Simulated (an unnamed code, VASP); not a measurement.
# One calculation of Ti, two programs

```
CELL_PARAMETERS angstrom
0.00000 2.42448 1.52549
2.42448 0.00000 1.52549
2.42448 2.42448 0.00000
ATOMIC_POSITIONS crystal
Ti 0.00000 0.00000 0.00000
```

Alike in both runs: task single point; functional LDA; k mesh 22 × 22 × 22; occupations gaussian, width 0.15 eV; no spin polarisation.

|  | VASP | unnamed code |
| --- | --- | --- |
| version | VASP 6.6.1 | unnamed code |
| potentials or method | VASP PAW LDA potentials, release 64 (Ti_sv) | scalar-relativistic, plane waves, PAW |
| plane-wave cutoff (eV) | 520 | 520 |
| valence electrons in the cell | 12 | 12 |

The unnamed code gave:

* gap on the k mesh at the Fermi level (eV): none
* pressure (GPa): -11.9
* traceless stress, the component that is largest in VASP (GPa): -1.21

Estimate VASP's values.

gap on the k mesh at the Fermi level (eV): none; pressure (GPa): -11.9; traceless stress, the component that is largest in VASP (GPa): -1.24.

The unnamed code warns that its potentials were made for another functional, while VASP's fit it. LDA's correlation is that of Perdew and Zunger in VASP and of Perdew and Wang (1992) in the unnamed code. A gap of «none» marks a metal or a gap that the smearing closes.

How long it took:

- unnamed code: 3.7 s of wall time on 1 thread of an AMD EPYC 9R45 (Zen 5), started by `dft run input.yaml --threads 1 --pin off --max-ram 2048MiB --backend cpu --events-out ev --progress --plain --runs-dir out`.

Each time is that of a single run on a host shared with other jobs, which can slow it. A time includes anything else that the run computed. The unnamed code was a development build.
